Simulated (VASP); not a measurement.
A run of VASP 6.6.1 is set up as follows.

The input INCAR:

```
SYSTEM = AlP
ALGO = Normal
DIPOL = 0.5 0.5 0.383
EDIFF = 1E-6
ENCUT = 400
GGA = PE
GGA_COMPAT = .False.
IDIPOL = 3
ISIF = 2
ISMEAR = 0
IVDW = 12
LASPH = .True.
LCHARG = .False.
LDIPOL = .True.
LREAL = .False.
LWAVE = .False.
NBANDS = 16
NELM = 120
NELMDL = -8
PREC = Accurate
SIGMA = 0.05
```

Contents of KPOINTS:

```
k-points
0
Gamma
  9 9 1
  0 0 0
```

Contents of POSCAR:

```
AlP
1.0
    3.9263056458      0.0000000000      0.0000000000
   -1.9631528229      3.4002804323      0.0000000000
    0.0000000000      0.0000000000     17.5175017991
Al P
2 2
Direct
    0.3333333333      0.6666666667      0.2573854966
    1.0000000000      1.0000000000      0.5090624166
    0.6666666667      0.3333333333      0.2568859448
    0.6666666667      1.3333333333      0.5085628648
```

Potentials or basis: VASP PAW PBE potentials, release 64 (Al, P).

Command:

```console
$ cat potpaw_PBE.64/Al/POTCAR potpaw_PBE.64/P/POTCAR > POTCAR
$ mpirun -np 1 vasp_std > vasp.out
```

(1) Estimate the dispersion energy per atom.

(2) Estimate the largest force.

Answers

(1) -0.160 eV.

(2) 0.021 eV/Å.

Caveat: the cell differs from its parent crystal (layers slid over each other).

The PBE+D3(BJ) single point behind this (4 atoms in its input) took 1.8 min of wall time on one MPI rank of Intel Xeon (Emerald Rapids). The host was shared, so the time is rough.
